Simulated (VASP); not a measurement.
# SiC (Cm) in VASP: a series of runs

The runs below take SiC through single point, with PBE.

All numbers are computed with VASP 6.6.1; they aren't measurements. Logs are shortened: lines on timing, memory, paths and dates and some standing lists are left out, and cuts for length are marked.

## 1. The cell of the first run

It takes space group Cm (No. 8, monoclinic). The conventional cell has a = 5.328 Å, b = 3.076 Å, c = 10.183 Å, α = 90.00°, β = 97.52°, γ = 90.00°. Within 2.5 Å of Si (site symmetry m) lie 4 C at 1.87 to 1.94 Å. Si (site symmetry m) has 4 C at 1.87 to 1.94 Å and 1 Si at 2.56 Å within 2.6 Å. Si (site symmetry m) has 4 C at 1.87 to 2.36 Å and 1 Si at 2.56 Å within 2.6 Å. Within 2.5 Å of Si (site symmetry m) lie 4 C at 1.87 to 1.94 Å. Within 2.5 Å of C (site symmetry m) lie 4 Si at 1.87 to 1.94 Å. C (site symmetry m) has 4 Si at 1.87 to 1.94 Å within 2.5 Å. Within 2.5 Å of C (site symmetry m) lie 4 Si at 1.87 to 2.36 Å. C (site symmetry m) has 4 Si at 1.87 to 1.94 Å within 2.5 Å.

## 2. Single point, PBE (the part above a cut slid along it)

The input, INCAR:

```
PREC = Accurate ; ENCUT = 520
EDIFF = 1E-7 ; ISMEAR = 0
SIGMA = 0.05 ; LREAL = F
LASPH = T ; NELM = 60
ALGO = Normal ; ISIF = 2
LWAVE = F ; LCHARG = T
GGA = PE ; LELF = T
LVHAR = T ; NBANDS = 26
```

The input, KPOINTS:

```
Automatic mesh
0
Gamma
  10 10 3
```

The input, POSCAR:

```
SiC
1.0
   -3.0759982064      0.0000000000      0.0000000000
   -1.5379991032     -2.6638925888      0.0000000000
   -1.1534993274     -0.6659731472     10.0960000000
Si C
4 4
Direct
    0.1698958333      0.1698958333      0.6537500000
    0.2948958333      0.2948958333      0.1537500000
    0.4407291667      0.4407291667      0.9037500000
    0.5657291667      0.5657291667      0.4037500000
    0.1217708333      0.1217708333      0.8462500000
    0.2467708333      0.2467708333      0.3462500000
    0.6426041667      0.6426041667      0.0962500000
    0.5176041667      0.5176041667      0.5962500000
```

Potentials or basis: VASP PAW PBE potentials, release 64 (Si, C).

Run with:

```bash
$ cat potpaw_PBE.64/Si/POTCAR potpaw_PBE.64/C/POTCAR > POTCAR
$ mpirun -np 1 vasp_std > vasp.out
```

OUTCAR:

```text
PREC = Accurate
   ENCUT = 520
   EDIFF = 1E-7
   ISMEAR = 0
   LREAL = F
   LASPH = T
   NELM = 60
   ISIF = 2
   GGA = PE

 ion  position               nearest neighbor table
   1  0.170  0.170  0.654-   8 1.87   8 1.87   8 1.87   5 1.94   4 3.09   3 3.09   3 3.09   4 3.09
                             3 3.09   4 3.09
   2  0.295  0.295  0.154-   7 1.87   7 1.87   7 1.87   6 1.94   3 2.56   4 3.09   4 3.09   4 3.09

   3  0.441  0.441  0.904-   5 1.87   5 1.87   5 1.87   7 2.36   2 2.56   1 3.09   1 3.09   1 3.09

   4  0.566  0.566  0.404-   6 1.87   6 1.87   6 1.87   8 1.94   1 3.09   2 3.09   1 3.09   2 3.09
                             2 3.09   1 3.09
   5  0.122  0.122  0.846-   3 1.87   3 1.87   3 1.87   1 1.94
   6  0.247  0.247  0.346-   4 1.87   4 1.87   4 1.87   2 1.94
   7  0.643  0.643  0.096-   2 1.87   2 1.87   2 1.87   3 2.36
   8  0.518  0.518  0.596-   1 1.87   1 1.87   1 1.87   4 1.94

  LATTYP: Found a base centered monoclinic cell.
 ALAT       =     5.3277851775
 B/A-ratio  =     0.5773502692
 C/A-ratio  =     1.9113911753
 COS(beta)  =    -0.1307947861

  Lattice vectors:

 A1 = (   3.0759982064,   0.0000000000,   0.0000000000)
 A2 = (   1.5379991032,   2.6638925888,   0.0000000000)
 A3 = (  -1.1534993274,  -0.6659731472,  10.0960000000)

Analysis of symmetry for initial positions (statically):
=====================================================================
 Subroutine PRICEL returns:
 Original cell was already a primitive cell.

 Routine SETGRP: Setting up the symmetry group for a
 base centered monoclinic supercell.

 Subroutine GETGRP returns: Found  2 space group operations
 (whereof  2 operations were pure point group operations)
 out of a pool of  4 trial point group operations.

The static configuration has the point symmetry C_1h.

Analysis of symmetry for dynamics (positions and initial velocities):
=====================================================================
 Subroutine PRICEL returns:
 Original cell was already a primitive cell.

 Routine SETGRP: Setting up the symmetry group for a
 base centered monoclinic supercell.

 Subroutine GETGRP returns: Found  2 space group operations
 (whereof  2 operations were pure point group operations)
 out of a pool of  4 trial point group operations.

The dynamic configuration has the point symmetry C_1h.

 Subroutine INISYM returns: Found  2 space group operations
 (whereof  2 operations are pure point group operations),
 and found     1 'primitive' translations

----------------------------------------------------------------------------------------

                                     Primitive cell

  volume of cell :      82.7279

  direct lattice vectors                    reciprocal lattice vectors
    -3.075998206  0.000000000  0.000000000    -0.325097719  0.187695255 -0.024762282
    -1.537999103 -2.663892589  0.000000000     0.000000000 -0.375390511 -0.024762282
    -1.153499327 -0.665973147 10.096000000     0.000000000  0.000000000  0.099049128

  length of vectors
     3.075998206  3.075998206 10.183481572     0.376206335  0.376206335  0.099049128

  position of ions in fractional coordinates (direct lattice)
     0.169895833  0.169895833  0.653750000
     0.294895833  0.294895833  0.153750000
     0.440729167  0.440729167  0.903750000
     0.565729167  0.565729167  0.403750000
     0.121770833  0.121770833  0.846250000
     0.246770833  0.246770833  0.346250000
     0.642604167  0.642604167  0.096250000
     0.517604167  0.517604167  0.596250000

  ion indices of the primitive-cell ions
   primitive index   ion index
                 1           1
                 2           2
                 3           3
                 4           4
                 5           5
                 6           6
                 7           7
                 8           8

----------------------------------------------------------------------------------------

 KPOINTS: Automatic mesh

Automatic generation of k-mesh.
 Grid dimensions read from file:
 generate k-points for:   10   10    3

 Generating k-lattice:

  Cartesian coordinates                     Fractional coordinates (reciprocal lattice)
    -0.032509772  0.018769526 -0.002476228     0.100000000  0.000000000 -0.000000000
     0.000000000 -0.037539051 -0.002476228     0.000000000  0.100000000 -0.000000000
     0.000000000  0.000000000  0.033016376     0.000000000  0.000000000  0.333333333

  Length of vectors
     0.037620633  0.037620633  0.033016376

  Shift w.r.t. Gamma in fractional coordinates (k-lattice)
     0.000000000  0.000000000  0.000000000

 Subroutine IBZKPT returns following result:
 ===========================================

 Found     86 irreducible k-points:

 Following reciprocal coordinates:
            Coordinates               Weight
  0.000000  0.000000  0.000000      1.000000
  0.100000  0.000000 -0.000000      4.000000
  0.200000  0.000000 -0.000000      4.000000
  0.300000  0.000000 -0.000000      4.000000
  0.400000  0.000000 -0.000000      4.000000
  0.500000  0.000000 -0.000000      2.000000
[... 16 lines left out ...]
  0.300000  0.300000 -0.000000      2.000000
  0.400000  0.300000  0.000000      4.000000
 [... further k-points ...]
   k-points           NKPTS =     86   k-points in BZ     NKDIM =     86   number of bands    NBANDS=     26
   number of dos      NEDOS =    301   number of ions     NIONS =      8
   total plane-waves  NPLWV =  46080
   dimension x,y,z NGX =    24 NGY =   24 NGZ =   80
   dimension x,y,z NGXF=    48 NGYF=   48 NGZF=  160
   ions per type =               4   4
   NGX,Y,Z   is equivalent  to a cutoff of  12.97, 12.97, 13.06 a.u.
   NGXF,Y,Z  is equivalent  to a cutoff of  25.94, 25.94, 26.12 a.u.
 SYSTEM =  unknown system
   PREC   = accura    normal or accurate (medium, high low for compatibility)
   ISTART =      0    job   : 0-new  1-cont  2-samecut
   ICHARG =      2    charge: 1-file 2-atom 10-const
   ISPIN  =      1    spin polarized calculation?
   LNONCOLLINEAR =      F non collinear calculations
   LSORBIT =      F    spin-orbit coupling
   LASPH  =      T    aspherical Exc in radial PAW
   ENCUT  =  520.0 eV  38.22 Ry    6.18 a.u.   5.72  5.72 18.93*2*pi/ulx,y,z
   NELM   =     60;   NELMIN=  2; NELMDL= -5     # of ELM steps
   EDIFF  = 0.1E-06   stopping-criterion for ELM
   LREAL  =      F    real-space projection
   EDIFFG = 0.1E-05   stopping-criterion for IOM
   NSW    =      0    number of steps for IOM
   IBRION =     -1    ionic relax: 0-MD 1-quasi-New 2-CG
   NFREE  =      0    steps in history (QN), initial steepest desc. (CG)
   ISIF   =      2    stress and relaxation
   ISYM   =      2    0-nonsym 1-usesym 2-fastsym
   POTIM  = 0.5000    time-step for ionic-motion
   TEBEG  =    0.0;   TEEND  =   0.0 temperature during run
   PSTRESS=    0.0 pullay stress
   NELECT =      32.0000    total number of electrons
   NUPDOWN=      -1.0000    fix difference up-down
   EMIN   =  10.00;   EMAX   =-10.00  energy-range for DOS
   EFERMI =   0.00;   METHOD = LEGACY
   ISMEAR =     0;   SIGMA  =   0.05  broadening in eV -4-tet -1-fermi 0-gaus
   EFERMI_NEDOS =   21; number of points for ismear=-14 and -15
   IALGO  =     38    algorithm
   IMIX   =      4    mixing-type and parameters
     AMIX     =   0.40;   BMIX     =  1.00
     AMIX_MAG =   1.60;   BMIX_MAG =  1.00
  volume/ion in A,a.u.               =      10.34        69.78
  Fermi-wavevector in a.u.,A,eV,Ry     =   1.192818  2.254099 19.358564  1.422814
  Thomas-Fermi vector in A             =   2.328847
   LORBIT       =      0    0 simple, 1 ext, 2 COOP (PROOUT), +10 PAW based schemes
   GGA     = PE    functional components
   LHFCALC =     F    Hartree Fock is set to
   AEXX    =    0.0000 exact exchange contribution
   IVDW    =     0    specifies the selected vdW correction
   LEPSILON=     F    determine dielectric tensor
   LRPA    =     F    only Hartree local field effects (RPA)
 non-spin polarized calculation
 Gauss-broadening in eV      SIGMA  =   0.05
  energy-cutoff  :      520.00
  volume of cell :       82.73
 maximum number of plane-waves:      2250
   NGX = 11   NGY = 11   NGZ = 37

 number of electron      31.9999998 magnetization

 Free energy of the ion-electron system (eV)
  ---------------------------------------------------
  ext. energy  EPLUGINS =         0.00000000
  ---------------------------------------------------
  free energy    TOTEN  =       -58.40444625 eV

  energy without entropy =      -58.40443488  energy(sigma->0) =      -58.40444057

 E-fermi :   8.7955     XC(G=0): -11.3890

 val. band max:        8.7067866292   @ k =   0.0000   0.0000   0.0000
 cond. band min:       8.8891101796   @ k =   0.5000   0.5000   0.3333
 fundamental gap:      0.1823235504
 Fermi energy:         8.7955149789

 k-point     1 :       0.0000    0.0000    0.0000
  band No.  band energies     occupation
      1      -7.2987      2.00000
      2      -6.1429      2.00000
      3      -6.0728      2.00000
      4      -3.8155      2.00000
      5      -0.1761      2.00000
      6       3.9008      2.00000
[... 18 lines left out ...]
     25      15.6666      0.00000
     26      15.8797      0.00000

 k-point     2 :       0.1000    0.0000   -0.0000
  band No.  band energies     occupation
      1      -7.1232      2.00000
      2      -6.0041      2.00000
      3      -5.8706      2.00000
      4      -3.6691      2.00000
      5      -0.0066      2.00000
      6       3.9041      2.00000
[... 18 lines left out ...]
     25      15.6307      0.00000
     26      16.1055      0.00000

 k-point     3 :       0.2000    0.0000   -0.0000
  band No.  band energies     occupation
      1      -6.6031      2.00000
      2      -5.5514      2.00000
      3      -5.3169      2.00000
      4      -3.2477      2.00000
      5       0.4806      2.00000
      6       3.6071      2.00000
[... 18 lines left out ...]
     25      16.4539      0.00000
     26      16.7426      0.00000

 k-point     4 :       0.3000    0.0000   -0.0000
  band No.  band energies     occupation
      1      -5.7630      2.00000
      2      -4.7986      2.00000
      3      -4.4658      2.00000
      4      -2.6385      2.00000
      5       1.0782      2.00000
      6       2.0501      2.00000
[... 18 lines left out ...]
     25      16.7538      0.00000
     26      16.9283      0.00000

 k-point     5 :       0.4000    0.0000   -0.0000
  band No.  band energies     occupation
      1      -4.6834      2.00000
      2      -3.8570      2.00000
      3      -3.4439      2.00000
      4      -2.2318      2.00000
      5       0.3279      2.00000
      6       0.5851      2.00000
[... 18 lines left out ...]
     25      16.6103      0.00000
     26      17.0865      0.00000

 k-point     6 :       0.5000    0.0000   -0.0000
  band No.  band energies     occupation
      1      -3.8764      2.00000
      2      -3.2786      2.00000
      3      -2.8379      2.00000
      4      -2.4933      2.00000
      5      -0.4358      2.00000
      6       0.0704      2.00000
[... 427 lines left out ...]
 k-point    21 :      -0.3000    0.2000    0.0000
  band No.  band energies     occupation
      1      -4.2364      2.00000
      2      -3.3627      2.00000
      3      -3.1542      2.00000
      4      -2.0389      2.00000
      5       0.5388      2.00000
      6       0.8978      2.00000
[... 18 lines left out ...]
     25      16.8482      0.00000
     26      17.5598      0.00000

 k-point    22 :      -0.2000    0.2000   -0.0000
  band No.  band energies     occupation
      1      -5.2829      2.00000
      2      -4.2412      2.00000
      3      -4.1211      2.00000
      4      -2.3122      2.00000
      5       1.2906      2.00000
      6       1.8505      2.00000
[... 18 lines left out ...]
     25      16.1604      0.00000
     26      16.8116      0.00000

 k-point    23 :       0.3000    0.3000   -0.0000
  band No.  band energies     occupation
      1      -5.7411      2.00000
      2      -4.9257      2.00000
      3      -4.3012      2.00000
      4      -2.6684      2.00000
      5       1.0890      2.00000
      6       1.8054      2.00000
[... 18 lines left out ...]
     25      16.8170      0.00000
     26      17.7447      0.00000

 k-point    24 :       0.4000    0.3000    0.0000
  band No.  band energies     occupation
      1      -5.0948      2.00000
      2      -4.3509      2.00000
      3      -3.6775      2.00000
      4      -2.2761      2.00000
      5       0.7047      2.00000
      6       1.2189      2.00000
[... 18 lines left out ...]
     25      17.0731      0.00000
     26      17.3088      0.00000

 [... further k-points ...]

------------------------ aborting loop because EDIFF is reached ----------------------------------------

  FORCE on cell =-STRESS in cart. coord.  units (eV):
  Direction    XX          YY          ZZ          XY          YZ          ZX
  --------------------------------------------------------------------------------------
  -------------------------------------------------------------------------------------
  Total       -0.3055724      1.7174399      2.1019915     -1.7519800      1.1779352      2.0402438
  in kB       -5.9179671     33.2613596     40.7089047    -33.9302922     22.8128653     39.5130461
  external PRESSURE =      22.6840991 kB  Pullay stress =       0.0000000 kB

 VOLUME and BASIS-vectors are now :
 -----------------------------------------------------------------------------
  energy-cutoff  :      520.00
  volume of cell :       82.73
      direct lattice vectors                 reciprocal lattice vectors
    -3.075998206  0.000000000  0.000000000    -0.325097719  0.187695255 -0.024762282
    -1.537999103 -2.663892589  0.000000000     0.000000000 -0.375390511 -0.024762282
    -1.153499327 -0.665973147 10.096000000     0.000000000  0.000000000  0.099049128

 POSITION                                       TOTAL-FORCE (eV/Angst)
 -----------------------------------------------------------------------------------
     -1.53800     -0.88796      6.60026         0.019635      0.011336      0.634553
     -1.53800     -0.88796      1.55226         0.217926      0.125820      1.018653
     -3.07600     -1.77593      9.12426        -1.235573     -0.713359      0.320671
     -3.07600     -1.77593      4.07626         0.021552      0.012443      0.559555
     -1.53800     -0.88796      8.54374         0.175786      0.101490     -0.880812
     -1.53800     -0.88796      3.49574         0.064663      0.037333     -0.471749
     -3.07600     -1.77593      0.97174         0.719097      0.415171     -0.522657
     -3.07600     -1.77593      6.01974         0.016914      0.009765     -0.658213
 -----------------------------------------------------------------------------------
    total drift:                                0.000410      0.000237      0.000411

  FREE ENERGIE OF THE ION-ELECTRON SYSTEM (eV)
  ---------------------------------------------------
  free  energy   TOTEN  =       -58.4044462520 eV

  energy  without entropy=      -58.4044348806  energy(sigma->0) =      -58.40444057
```

Run time: 2.6 min. Hardware: 1 thread of AMD EPYC 9755, shared host; peak memory 0.25 GiB.

Results:

```yaml
Free_energy: -58.4044 eV
Pressure: 2.3 GPa
Largest_force: 1.462 eV/Å
Band_gap_on_the_k_mesh: 0.18 eV (least direct gap 1.09 eV)
```

Forces on the atoms (eV/Å):
```
Si   0.020  0.011  0.635
Si   0.218  0.126  1.019
Si  -1.236 -0.713  0.321
Si   0.022  0.012  0.560
C    0.176  0.101 -0.881
C    0.065  0.037 -0.472
C    0.719  0.415 -0.523
C    0.017  0.010 -0.658
```

Stress tensor (GPa, compression positive):
```
-0.59 -3.39  3.95
-3.39  3.33  2.28
 3.95  2.28  4.07
```

Caveat: the cell differs from its parent crystal (the part above a cut slid along it); semilocal functionals underestimate gaps, and a narrow one can read as zero; forces of over 1 eV/Å act on the atoms, so gaps and moduli don't describe the material at rest.

[end of part 1 of 3]
